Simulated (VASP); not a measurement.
# NClO6 in VASP: a series of runs

Runs on NClO6. Level: PBE. Tasks: single point, molecular dynamics.

Program: VASP 6.6.1. These are calculated values, not measurements. Logs are shortened: lines on timing, memory, paths and dates and some standing lists are left out, and cuts for length are marked.

### 1 The cell of the first run

The cell holds a disordered packing, 16 atoms: a = 7.676 Å, b = 5.468 Å, c = 5.922 Å, α = 95.06°, β = 98.98°, γ = 81.28°.

### 2 Single point, PBE

Input file INCAR:

```
PREC = Accurate
ENCUT = 520
EDIFF = 1E-7
ISMEAR = 1
SIGMA = 0.15
LREAL = Auto
LASPH = T
NELM = 100
ALGO = Normal
ISIF = 2
LWAVE = F
LCHARG = T
GGA = PE
LELF = T
LVHAR = T
NBANDS = 62
```

Input file KPOINTS:

```
Automatic mesh
0
Gamma
  2 3 3
```

Input file POSCAR:

```
NClO6
1.0
    7.6158590000      0.8854540000     -0.3603350000
    0.1851190000      5.4538530000     -0.3504630000
   -0.6392310000     -0.1239340000      5.8865060000
Cl O N
2 12 2
Direct
    0.1158576027      0.3062911745      0.6047946393
    0.7618636061      0.5244047710      0.7554078076
    0.6439146015      0.3081633671      0.0980720696
    0.2458367268      0.4147603215      0.2263780456
    0.3152615872      0.8040382704      0.3898943530
    0.7547964106      0.9859910911      0.6467391625
    0.2141765222      0.7650068872      0.9983988644
    0.4503154606      0.0617557982      0.7098751864
    0.4029257564      0.5827035737      0.7210761859
    0.8621578041      0.9890933718      0.2963345765
    0.6597567930      0.6839002614      0.3190390363
    0.0236363118      0.1544308498      0.0478401431
    0.5255410901      0.3008493411      0.4368417209
    0.9270948020      0.5716148134      0.1861471895
    0.4542361509      0.0049911590      0.1229546695
    0.0486400010      0.8272117132      0.5923601867
```

Potentials or basis: VASP PAW PBE potentials, release 64 (Cl, O, N).

Command:

```console
> cat potpaw_PBE.64/Cl/POTCAR potpaw_PBE.64/O/POTCAR potpaw_PBE.64/N/POTCAR > POTCAR
> mpirun -np 1 vasp_std > vasp.out
```

OUTCAR:

```text
PREC = Accurate
   ENCUT = 520
   EDIFF = 1E-7
   ISMEAR = 1
   LREAL = Auto
   LASPH = T
   NELM = 100
   ISIF = 2
   GGA = PE

 ion  position               nearest neighbor table
   1  0.116  0.306  0.605-
   2  0.762  0.524  0.755-
   3  0.644  0.308  0.098-
   4  0.246  0.415  0.226-
   5  0.315  0.804  0.390-
   6  0.755  0.986  0.647-
[... 8 lines left out ...]
  15  0.454  0.005  0.123-
  16  0.049  0.827  0.592-

  LATTYP: Found a triclinic cell.
 ALAT       =     7.6981833151
 B/A-ratio  =     0.7103281207
 C/A-ratio  =     1.6977704312
 COS(alpha) =     0.0091054407
 COS(beta)  =     0.6331315460
 COS(gamma) =     0.6424525693

  Lattice vectors:

 A1 = (   0.4541120000,  -5.3299190000,  -5.5360430000)
 A2 = (  -0.1851190000,  -5.4538530000,   0.3504630000)
 A3 = (  -6.3373970000,  -0.6375860000, -11.4126770000)

Analysis of symmetry for initial positions (statically):
=====================================================================
 Subroutine PRICEL returns:
 Original cell was already a primitive cell.

 Routine SETGRP: Setting up the symmetry group for a
 triclinic supercell.

 Subroutine GETGRP returns: Found  1 space group operations
 (whereof  1 operations were pure point group operations)
 out of a pool of  2 trial point group operations.

The static configuration has the point symmetry C_1 .

Analysis of symmetry for dynamics (positions and initial velocities):
=====================================================================
 Subroutine PRICEL returns:
 Original cell was already a primitive cell.

 Routine SETGRP: Setting up the symmetry group for a
 triclinic supercell.

 Subroutine GETGRP returns: Found  1 space group operations
 (whereof  1 operations were pure point group operations)
 out of a pool of  2 trial point group operations.

The dynamic configuration has the point symmetry C_1 .

 Subroutine INISYM returns: Found  1 space group operations
 (whereof  1 operations are pure point group operations),
 and found     1 'primitive' translations

[... 106 lines left out ...]
   NELM   =    100;   NELMIN=  2; NELMDL= -5     # of ELM steps
   EDIFF  = 0.1E-06   stopping-criterion for ELM
   LREAL  =      T    real-space projection
   EDIFFG = 0.1E-05   stopping-criterion for IOM
   NSW    =      0    number of steps for IOM
   IBRION =     -1    ionic relax: 0-MD 1-quasi-New 2-CG
   NFREE  =      0    steps in history (QN), initial steepest desc. (CG)
   ISIF   =      2    stress and relaxation
   ISYM   =      2    0-nonsym 1-usesym 2-fastsym
   POTIM  = 0.5000    time-step for ionic-motion
   TEBEG  =    0.0;   TEEND  =   0.0 temperature during run
   PSTRESS=    0.0 pullay stress
   NELECT =      96.0000    total number of electrons
   NUPDOWN=      -1.0000    fix difference up-down
   EMIN   =  10.00;   EMAX   =-10.00  energy-range for DOS
   EFERMI =   0.00;   METHOD = LEGACY
   ISMEAR =     1;   SIGMA  =   0.15  broadening in eV -4-tet -1-fermi 0-gaus
   EFERMI_NEDOS =   21; number of points for ismear=-14 and -15
   IALGO  =     38    algorithm
   IMIX   =      4    mixing-type and parameters
     AMIX     =   0.40;   BMIX     =  1.00
     AMIX_MAG =   1.60;   BMIX_MAG =  1.00
  volume/ion in A,a.u.               =      15.13       102.13
  Fermi-wavevector in a.u.,A,eV,Ry     =   1.202635  2.272651 19.678533  1.446331
  Thomas-Fermi vector in A             =   2.338411
   LORBIT       =      0    0 simple, 1 ext, 2 COOP (PROOUT), +10 PAW based schemes
   GGA     = PE    functional components
   LHFCALC =     F    Hartree Fock is set to
   AEXX    =    0.0000 exact exchange contribution
   IVDW    =     0    specifies the selected vdW correction
   LEPSILON=     F    determine dielectric tensor
   LRPA    =     F    only Hartree local field effects (RPA)
 non-spin polarized calculation
 Methfessel and Paxton  Order N= 1 SIGMA  =   0.15
  energy-cutoff  :      520.00
  volume of cell :      242.16
 maximum number of plane-waves:      6537
 NGX is ok and might be reduce to    60
   NGX = 29   NGY = 21   NGZ = 23

 number of electron      96.0000009 magnetization

 Free energy of the ion-electron system (eV)
  ---------------------------------------------------
  ext. energy  EPLUGINS =         0.00000000
  ---------------------------------------------------
  free energy    TOTEN  =       -35.20305320 eV

  energy without entropy =      -35.21238440  energy(sigma->0) =      -35.20616360

 E-fermi :  -1.9769     XC(G=0):  -9.0092

 val. band max:       -1.9845195902   @ k =   0.5000  -0.0000  -0.0000
 cond. band min:      -1.9718417408   @ k =   0.0000   0.3333   0.3333
 fundamental gap:      0.0126778494
 Fermi energy:        -1.9768614895

 k-point     1 :       0.0000    0.0000    0.0000
  band No.  band energies     occupation
      1     -19.4529      2.00000
      2     -18.8375      2.00000
      3     -18.5740      2.00000
      4     -18.2565      2.00000
      5     -18.1315      2.00000
      6     -17.9145      2.00000
[... 619 lines left out ...]
     59      -1.1775     -0.00000
     60      -1.1209     -0.00000
 [bands above 60 left out]

------------------------ aborting loop because EDIFF is reached ----------------------------------------

  FORCE on cell =-STRESS in cart. coord.  units (eV):
  Direction    XX          YY          ZZ          XY          YZ          ZX
  --------------------------------------------------------------------------------------
  -------------------------------------------------------------------------------------
  Total      -28.9935052    -30.9785680    -30.2613833      1.0241997      1.7120235      1.0151804
  in kB     -191.8303327   -204.9641450   -200.2190213      6.7764336     11.3272969      6.7167592
  external PRESSURE =    -199.0044997 kB  Pullay stress =       0.0000000 kB

 VOLUME and BASIS-vectors are now :
 -----------------------------------------------------------------------------
  energy-cutoff  :      520.00
  volume of cell :      242.16
      direct lattice vectors                 reciprocal lattice vectors
     7.615859000  0.885454000 -0.360335000     0.132397270 -0.003574884  0.014302099
     0.185119000  5.453853000 -0.350463000    -0.021339909  0.184181216  0.001560380
    -0.639231000 -0.123934000  5.886506000     0.006834024  0.010746705  0.170848446

 POSITION                                       TOTAL-FORCE (eV/Angst)
 -----------------------------------------------------------------------------------
      0.55245      1.69810      3.41104         0.424149     -0.243087      0.314192
      5.41644      3.44100      3.98840        -0.434605     -0.125788      0.246381
      4.89832      2.23868      0.23728        -0.835739     -0.245125      1.530880
      1.80433      2.45166      1.09863        -0.150208      0.392107      0.018503
      2.30060      4.61593      1.89973        -0.124606     -0.789999      0.511850
      5.51753      5.96563      3.18950         0.591068     -0.708226     -0.946217
[... 8 lines left out ...]
      3.38173      0.41419      0.55835         0.374611      0.170342      0.611927
      0.14491      4.48115      3.17950        -1.223503      1.437213     -1.318741
 -----------------------------------------------------------------------------------
    total drift:                                0.007963      0.005970     -0.009733

  FREE ENERGIE OF THE ION-ELECTRON SYSTEM (eV)
  ---------------------------------------------------
  free  energy   TOTEN  =       -35.2030531954 eV

  energy  without entropy=      -35.2123843973  energy(sigma->0) =      -35.20616360
```

OSZICAR:

```text
N       E                     dE             d eps       ncg     rms          rms(c)
DAV:   1     0.573674769872E+03    0.57367E+03   -0.50014E+04  1240   0.142E+03
DAV:   2     0.301464138146E+01   -0.57066E+03   -0.55068E+03  1512   0.302E+02
DAV:   3    -0.371682477245E+02   -0.40183E+02   -0.37843E+02  1252   0.813E+01
DAV:   4    -0.396247452130E+02   -0.24565E+01   -0.21391E+01  2168   0.124E+01
[... 22 lines left out ...]
DAV:  27    -0.352030532717E+02    0.74238E-06   -0.53639E-06  2148   0.887E-03    0.949E-03
DAV:  28    -0.352030532712E+02    0.49658E-09   -0.13451E-06  1980   0.475E-03    0.769E-03
DAV:  29    -0.352030530919E+02    0.17928E-06   -0.38711E-07  1168   0.314E-03    0.217E-03
DAV:  30    -0.352030531926E+02   -0.10068E-06   -0.24318E-07   876   0.207E-03    0.150E-03
DAV:  31    -0.352030531954E+02   -0.28094E-08   -0.53563E-08   776   0.946E-04
   1 F= -.35203053E+02 E0= -.35206164E+02  d E =0.933120E-02
```

stdout:

```text
POSCAR found type information on POSCAR ClO N
 POSCAR found :  3 types and      16 ions
 scaLAPACK will be used
 LDA part: xc-table for (Slater+PW92), standard interpolation
 POSCAR, INCAR and KPOINTS ok, starting setup
 FFT: planning ... GRIDC
 FFT: planning ... GRID_SOFT
 FFT: planning ... GRID
 WAVECAR not read
 entering main loop
```

It took 3.6 min on 1 thread of Intel Xeon 6975P-C (Granite Rapids), shared host; peak memory 0.38 GiB.

Results:

```
Free energy            : -35.2031 eV
Pressure               : -19.9 GPa
Largest force          : 2.303 eV/Å
Band gap on the k mesh : zero (bands 48 and 49 overlap by 0.09 eV)
```

Forces in eV/Å, atoms in the order of the input:
```
Cl   0.424 -0.243  0.314
Cl  -0.435 -0.126  0.246
O   -0.836 -0.245  1.531
O   -0.150  0.392  0.019
O   -0.125 -0.790  0.512
O    0.591 -0.708 -0.946
O    0.872  0.786  0.473
O    0.120  0.093 -0.537
O   -0.155  0.528 -0.779
O    1.366 -0.887  0.657
O    0.411  0.140 -1.362
O    0.002  0.048  1.082
O   -0.916 -0.711 -0.571
O   -0.322  0.116  0.068
N    0.375  0.170  0.612
N   -1.224  1.437 -1.319
```

Stress tensor (GPa, compression positive):
```
-19.18   0.68   0.67
  0.68 -20.50   1.13
  0.67   1.13 -20.02
```

Caveat: the k points lie up to 0.42 Å⁻¹ apart.

### 3 Single point, PBE

Input file INCAR:

```
SYSTEM = NClO6
  PREC = Accurate
  ENCUT = 520
  EDIFF = 1E-6
  ISMEAR = 1
  SIGMA = 0.15
  LREAL = Auto
  LASPH = .TRUE.
  NELM = 100
  ALGO = Normal
  ISIF = 2
  LWAVE = .FALSE.
  LCHARG = .FALSE.
  GGA = PE
  NBANDS = 62
```

Input file KPOINTS:

```
regular mesh
0
G
  2 3 3
  0 0 0
```

Input file POSCAR:

```
NClO6
1.0
    7.6158590000      0.8854540000     -0.3603350000
    0.1851190000      5.4538530000     -0.3504630000
   -0.6392310000     -0.1239340000      5.8865060000
Cl O N
2 12 2
Direct
    0.1166750139      0.2940440708      0.6027360982
    0.7609415627      0.5276009653      0.7583621753
    0.6360293889      0.3035064610      0.1255054246
    0.2492720343      0.4197511002      0.2266748167
    0.2997163887      0.7973554931      0.3926583789
    0.7629552490      0.9673621874      0.6358057112
    0.2255528147      0.7783647590      1.0089694331
    0.4548473827      0.0637848122      0.7032971084
    0.4023382139      0.6047249394      0.7082794542
    0.8856232277      0.9676482171      0.3167473104
    0.6731201714      0.6839720077      0.2931780990
    0.0191689956      0.1571055329      0.0626684040
    0.5122338536      0.2972756844      0.4303048215
    0.9232520967      0.5812835256      0.1818723046
    0.4585139510      0.0093078463      0.1395875041
    0.0232722639      0.8459992640      0.5628087785
```

Potentials or basis: VASP PAW PBE potentials, release 64 (Cl, O, N).

Command:

```console
> cat potpaw_PBE.64/Cl/POTCAR potpaw_PBE.64/O/POTCAR potpaw_PBE.64/N/POTCAR > POTCAR
> mpirun -np 1 vasp_std > vasp.out
```

It took 2.9 min on 1 thread of Intel Xeon 6975P-C (Granite Rapids), shared host; peak memory 0.38 GiB.

The run converged. Its results:

| Quantity | Value |
| --- | --- |
| Free energy | -38.6199 eV |
| Pressure | -19.6 GPa |
| Largest force | 5.975 eV/Å |
| Band gap on the k mesh | zero (bands 48 and 49 overlap by 0.08 eV) |

Forces in eV/Å, atoms in the order of the input:
```
Cl   0.414 -0.511  0.483
Cl  -0.311 -0.002  0.090
O   -1.444 -0.027  1.701
O    0.223  0.749  0.414
O    0.293 -1.464  0.521
O    1.552 -0.969 -0.748
O    0.849  0.880  1.258
O   -0.104  0.163 -0.795
O   -0.245  0.969 -1.151
O    2.670 -1.834  3.020
O    0.807 -0.484 -1.502
O    0.233  0.067  0.748
O   -0.804 -1.260 -1.567
O   -1.377  0.085  0.398
N    0.769  0.511  0.804
N   -3.523  3.128 -3.675
```

Stress tensor (GPa, compression positive):
```
-19.59   1.36   0.02
  1.36 -19.92   1.49
  0.02   1.49 -19.21
```

Levels at points of the mesh, in eV from the Fermi level:
```tsv
k point	band 44	band 45	band 46	band 47	band 48	band 49	band 50	band 51
(0.00, 0.00, 0.00)	-0.32	-0.21	-0.16	-0.06	0.00	0.14	0.22	0.33
(0.50, 0.00, 0.00)	-0.28	-0.25	-0.15	-0.08	0.06	0.11	0.17	0.28
```

Caveat: the k points lie up to 0.42 Å⁻¹ apart.

### 4 Single point, PBE

Input file INCAR:

```
SYSTEM = NClO6
PREC = Accurate
ENCUT = 520
EDIFF = 1E-6
ISMEAR = 1
SIGMA = 0.15
LREAL = Auto
LASPH = .TRUE.
NELM = 100
ALGO = Normal
ISIF = 2
LWAVE = .FALSE.
LCHARG = .FALSE.
GGA = PE
NBANDS = 62
```

Input file KPOINTS:

```
Automatic mesh
0
G
  2 3 3
  0 0 0
```

Input file POSCAR:

```
NClO6
1.0
    7.6158590000      0.8854540000     -0.3603350000
    0.1851190000      5.4538530000     -0.3504630000
   -0.6392310000     -0.1239340000      5.8865060000
Cl O N
2 12 2
Direct
    0.1196163847      0.2800494686      0.6030261325
    0.7589821195      0.5313759651      0.7616082336
    0.6176666842      0.2981828337      0.1699192993
    0.2548311901      0.4332784912      0.2322485829
    0.2881549231      0.7730468261      0.4003637496
    0.7794598428      0.9362204271      0.6203335700
    0.2437058893      0.8008463299      1.0323600739
    0.4578027237      0.0675729888      0.6889747801
    0.3982634305      0.6382636486      0.6835820852
    0.9291871105      0.9278550300      0.3556924082
    0.6941006704      0.6770974433      0.2525306806
    0.0181402337      0.1608326535      0.0840285316
    0.4918600879      0.2806272011      0.4050703177
    0.9062749645      0.5923842613      0.1799786418
    0.4707335955      0.0207448760      0.1664389880
   -0.0317959313      0.9014629173      0.5051672778
```

Command:

```console
> cat potpaw_PBE.64/Cl/POTCAR potpaw_PBE.64/O/POTCAR potpaw_PBE.64/N/POTCAR > POTCAR
> mpirun -np 1 vasp_std > vasp.out
```

Run time: 2.3 min. Hardware: 1 thread of Intel Xeon 6975P-C (Granite Rapids), shared host; peak memory 0.38 GiB.

Results (log left out):

```
Free energy            : -41.9539 eV
Pressure               : 1.5 GPa
Largest force          : 66.843 eV/Å
Band gap on the k mesh : zero (bands 48 and 49 overlap by 0.05 eV)
```

Forces on the atoms (eV/Å):
```
Cl    1.126   0.623   0.674
Cl    0.135   0.594  -0.431
O    -2.703  -2.005   2.074
O     0.441   1.724   1.163
O     1.456  -3.061   1.322
O    -2.935  -1.087   2.621
O    -0.043   1.175   0.995
O    -0.182   0.058  -0.743
O    -0.792   1.817  -2.245
O   -12.998  10.107 -64.783
O     4.370  -0.965  -1.095
O     1.313   0.428  -0.364
O     0.126  -1.722  -3.839
O    -5.385  -1.043   0.090
N     1.484   2.258   0.943
N    14.588  -8.901  63.617
```

Stress tensor (GPa, compression positive):
```
-12.51   0.90   7.95
  0.90 -11.58  -4.12
  7.95  -4.12  28.45
```

Levels at points of the mesh, in eV from the Fermi level:
```
           k point  band 44  band 45  band 46  band 47  band 48  band 49  band 50  band 51  band 52  band 53
(0.00, 0.00, 0.00)    -0.43    -0.35    -0.20     0.02     0.04     0.11     0.14     0.32     0.32     0.38
(0.50, 0.00, 0.00)    -0.43    -0.39    -0.23    -0.10     0.02     0.10     0.19     0.25     0.35     0.42
```

Caveat: the k points lie up to 0.42 Å⁻¹ apart; the standard files for N, O and F lose accuracy on very short bonds; atoms lie so close that the PAW spheres overlap strongly, which falsifies energies and pressures.

### 5 Molecular dynamics, PBE

Input file INCAR:

```
ALGO = Normal ; ANDERSEN_PROB = 0.0
EDIFF = 1E-5 ; ENCUT = 520
GGA = PE ; IBRION = 0
ISIF = 2 ; ISMEAR = 1
ISYM = 0 ; LASPH = T
LCHARG = F ; LREAL = Auto
LWAVE = F ; MDALGO = 1
NELM = 100 ; NELMIN = 4
NSW = 30 ; POTIM = 1.0
PREC = Accurate ; RANDOM_SEED = 869598 0 0
SIGMA = 0.15 ; TEBEG = 300.0
TEEND = 300.0
```

Input file KPOINTS:

```
k-points
0
Gamma
  2 3 3
```

Input file POSCAR:

```
NClO6
1.0
    7.6158590000      0.8854540000     -0.3603350000
    0.1851190000      5.4538530000     -0.3504630000
   -0.6392310000     -0.1239340000      5.8865060000
Cl O N
2 12 2
Direct
    0.1167400000      0.3169940000      0.6083570000
    0.7612950000      0.5209020000      0.7534610000
    0.6463440000      0.3112350000      0.0859590000
    0.2413090000      0.4146730000      0.2267080000
    0.3307830000      0.8016940000      0.3920050000
    0.7511010000      0.9956480000      0.6477960000
    0.2098870000      0.7593860000      0.9937480000
    0.4460940000      0.0605090000      0.7109080000
    0.4013940000      0.5668970000      0.7260270000
    0.8509720000      0.9984960000      0.2839510000
    0.6484660000      0.6846580000      0.3312470000
    0.0290710000      0.1523830000      0.0437770000
    0.5313180000      0.2971390000      0.4359870000
    0.9280700000      0.5636460000      0.1912130000
    0.4542480000      0.0026220000      0.1139070000
    0.0599470000      0.8295700000      0.6056690000
```

Command:

```console
> cat potpaw_PBE.64/Cl/POTCAR potpaw_PBE.64/O/POTCAR potpaw_PBE.64/N/POTCAR > POTCAR
> mpirun -np 1 vasp_std > vasp.out
```

It took 27 min on 1 thread of Intel Xeon 6975P-C (Granite Rapids), shared host; peak memory 0.53 GiB.

The path:
```csv
step,potential energy change (eV),largest force (eV/Å),pressure (GPa),volume (Å³),temperature (K)
1,0.0000,1.5564,-19.79,242.16,298
2,0.0017,1.5710,-19.78,242.16,297
3,-0.0078,1.5942,-19.78,242.16,302
4,-0.0287,1.6206,-19.79,242.16,312
5,-0.0617,1.6515,-19.78,242.16,329
6,-0.1073,1.6865,-19.77,242.16,353
7,-0.1663,1.7309,-19.82,242.16,384
8,-0.2401,1.7770,-19.82,242.16,422
9,-0.3298,1.8321,-19.81,242.16,468
10,-0.4371,1.8899,-19.82,242.16,523
11,-0.5641,1.9568,-19.88,242.16,589
12,-0.7131,2.0284,-19.88,242.16,666
13,-0.8872,2.1152,-19.91,242.16,756
14,-1.0899,2.2091,-19.94,242.16,861
15,-1.3253,2.3192,-19.98,242.16,982
16,-1.5984,2.4756,-20.02,242.16,1123
17,-1.9152,2.6935,-20.03,242.16,1287
18,-2.2828,2.9339,-20.07,242.16,1477
19,-2.7102,3.2014,-20.13,242.16,1697
20,-3.2085,3.4995,-20.17,242.16,1955
21,-3.7912,3.8317,-20.19,242.16,2256
22,-4.4750,4.2028,-20.20,242.16,2609
23,-5.2813,4.6190,-20.22,242.16,3026
24,-6.2364,5.0834,-20.24,242.16,3520
25,-7.3738,5.5978,-20.17,242.16,4108
26,-8.7346,6.1585,-20.17,242.16,4811
27,-10.3678,6.7442,-20.05,242.16,5655
28,-12.3258,7.3205,-19.91,242.16,6667
29,-14.6573,7.8302,-19.63,242.16,7870
30,-17.3903,8.2004,-19.11,242.16,9277
```

Caveat: the k points lie up to 0.42 Å⁻¹ apart.

### 6 Summary

```tsv
task	cell	gap on the mesh (eV)	pressure (GPa)	largest force (eV/Å)
single point	as given, atomic positions A	none	-19.9	2.30
single point	as given, atomic positions B	none	-19.6	5.98
single point	as given, atomic positions C	none	1.5	66.84
molecular dynamics	as given, atomic positions D	-	-	-
```

Alike in all rows: level PBE; potentials or basis VASP PAW PBE potentials, release 64 (Cl, O, N); no spin polarisation; k mesh 2 × 3 × 3; cutoff (eV) 520; smearing methfessel-paxton 0.15 eV.

Caveats: all runs use coarse meshes; the standard files for N, O and F lose accuracy on very short bonds (at least some runs); atoms lie so close that the PAW spheres overlap strongly, which falsifies energies and pressures (at least some runs).

Total energies depend on the potentials used, so only differences within one code and one set of settings carry meaning.
